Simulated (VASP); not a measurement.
Write the native input for VASP 6.6.1 that does the following.

```yaml
Task: electric field gradients
Functional: PBE
Potentials_or_basis: VASP PAW PBE potentials, release 64 (In_d)
Cutoff: 520 eV
k_mesh: 12 × 12 × 12
Occupations: fermi-dirac, width 0.03 eV
Spin: no spin polarisation
Dipole_correction: no
Further_INCAR_settings: ALGO = Normal; EDIFF = 1e-08; NBANDS = 12
```

The structure of In lies in POSCAR:

```
In
1.0
    3.1473843617      0.0000000000      0.0000000000
    0.0000000000      3.1473843617      0.0000000000
    0.0000000000      0.0000000000      3.1473843617
In
1
Direct
    0.0000000000      0.0000000000      0.0000000000
```

This cell differs from its parent crystal: volume scaled by 1.06.

One way to write it, as run:

INCAR

```
SYSTEM = In
PREC = Accurate ; ENCUT = 520
EDIFF = 1E-8 ; ISMEAR = -1
SIGMA = 0.03 ; LREAL = .False.
LASPH = .True. ; NELM = 80
ALGO = Normal ; ISIF = 2
LWAVE = .False. ; LCHARG = .False.
GGA = PE ; LEFG = .True.
NBANDS = 12
```

KPOINTS

```
Automatic mesh
0
Gamma
  12 12 12
  0 0 0
```

Potentials or basis: VASP PAW PBE potentials, release 64 (In_d).

Command:

```console
$ cat potpaw_PBE.64/In_d/POTCAR > POTCAR
$ mpirun -np 1 vasp_std > vasp.out
```

Results of the run:

```json
{
 "Pressure": "-1.4 GPa"
}
```

Caveat: without QUAD_EFG the Cq values of the log hold for a quadrupole moment of 1 mb, not for the nuclei.

Wall time 9.7 s on 1 thread of Intel(R) Xeon(R) 6975P-C (Granite Rapids), on a shared host, peak memory 0.15 GiB.
